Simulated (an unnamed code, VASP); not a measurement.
**Two plane-wave programs on WS2**

```
CELL_PARAMETERS angstrom
1.57900 0.91164 6.16333
-1.57900 0.91164 6.16333
0.00000 -1.82327 6.16333
ATOMIC_POSITIONS crystal
W 0.00066 0.00066 0.00066
S 0.24886 0.24886 0.24886
S 0.41917 0.41917 0.41917
```

Alike in both runs: functional PBE; k mesh 16 × 16 × 16; occupations fermi-dirac, width 0.02 eV; collinear spin.

The unnamed code relaxed the structure, and its values are those at the end. VASP's run is a single point on that final structure, the one shown.

|  | VASP | unnamed code |
| --- | --- | --- |
| version | VASP 6.6.1 | unnamed code |
| potentials or method | VASP PAW PBE potentials, release 64 (W_sv, S) | plane-wave PAW, scalar-relativistic |
| plane-wave cutoff (eV) | 520 | 420 |
| valence electrons in the cell | 26 | 26 |

|  | VASP | unnamed code | unnamed code less VASP |
| --- | --- | --- | --- |
| gap on the k mesh at the Fermi level (eV) | 1.03 | 1.02 | -0.017 |
| pressure (GPa) | 3.5 | 3.6 | +0.04 |
| net moment per atom (μB) | 0.00 | 0.00 | 0.000 |

The unnamed code's warnings: seeded moment not kept, stress scf threshold loose.

Spin-orbit coupling is off throughout.

Run times:

|  | unnamed code | VASP |
| --- | --- | --- |
| wall time | 5.4 min | not given |
| run on | 1 thread | 4 cores (one MPI rank each) |
| processor | Intel Xeon Platinum 8259CL (Skylake/Cascade Lake) | virtual AMD Turin |
| launch command | `dft run input.yaml --threads 1 --pin off --max-ram 3072MiB --backend cpu --events-out ev --progress --plain --runs-dir out` | `mpirun -np 4 vasp_std > vasp.out` |

Each time is that of a single run on a shared host, so it is rough. The unnamed code's time covers its whole relaxation, of 4 steps. The unnamed code was a development build.
